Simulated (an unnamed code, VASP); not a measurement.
MgCd3S4 in VASP and in the unnamed code

```
Mg Cd S
1.0
     4.01766    0.00000    0.00000
     0.00000    4.01766    0.00000
     0.00000    0.00000   11.36366
Mg Cd S
1 3 4
Direct
  0.00000 0.00000 0.00000
  0.50000 0.50000 0.25000
  0.00000 0.00000 0.50000
  0.50000 0.50000 0.75000
  0.00000 0.00000 0.25000
  0.50000 0.50000 0.50000
  0.00000 0.00000 0.75000
  0.50000 0.50000 0.00000
```

Alike in both runs: task relaxation of cell and atoms; functional PBE; k mesh 4 × 4 × 2; occupations gaussian, width 0.1 eV; no spin polarisation.

```csv
,VASP,unnamed code
version,VASP 6.6.1,unnamed code
potentials or method,"VASP PAW PBE potentials, release 64 (Mg, Cd, S)","scalar-relativistic, plane waves, PAW"
plane-wave cutoff (eV),600,420
valence electrons in the cell,62,94
```

The unnamed code gave:

| Quantity | Value |
| --- | --- |
| gap on the k mesh at the Fermi level, each at its own relaxed structure (eV) | 0.23 |
| relaxed volume (Å³/atom) | 20.16 |
| relaxed length of the cell vector where the two differ most in proportion (Å) | 10.846 |

**Question.** Which values does VASP return?

**Answer.** gap on the k mesh at the Fermi level, each at its own relaxed structure (eV): 0.22; relaxed volume (Å³/atom): 20.17; relaxed length of the cell vector where the two differ most in proportion (Å): 10.831.

VASP's potentials hold 62 valence electrons a cell and the unnamed code's 94, so a difference there can come from the potentials and not from the codes.

Cost of the runs:

|  | VASP | unnamed code |
| --- | --- | --- |
| wall time | not given | 66 s |
| run on | 1 core | 1 thread |
| processor | Intel Xeon 6975P-C (Granite Rapids) | AMD EPYC (Zen 3) |
| launch command | `mpirun -np 1 vasp_std > vasp.out` | `dft run input.yaml --threads 1 --pin off --max-ram 2560MiB --backend cpu --events-out ev --progress --plain --runs-dir out` |

Each time is that of a single run on a host shared with other jobs, which can slow it. The unnamed code's time covers its whole relaxation, of 5 steps. The unnamed code was a development build.
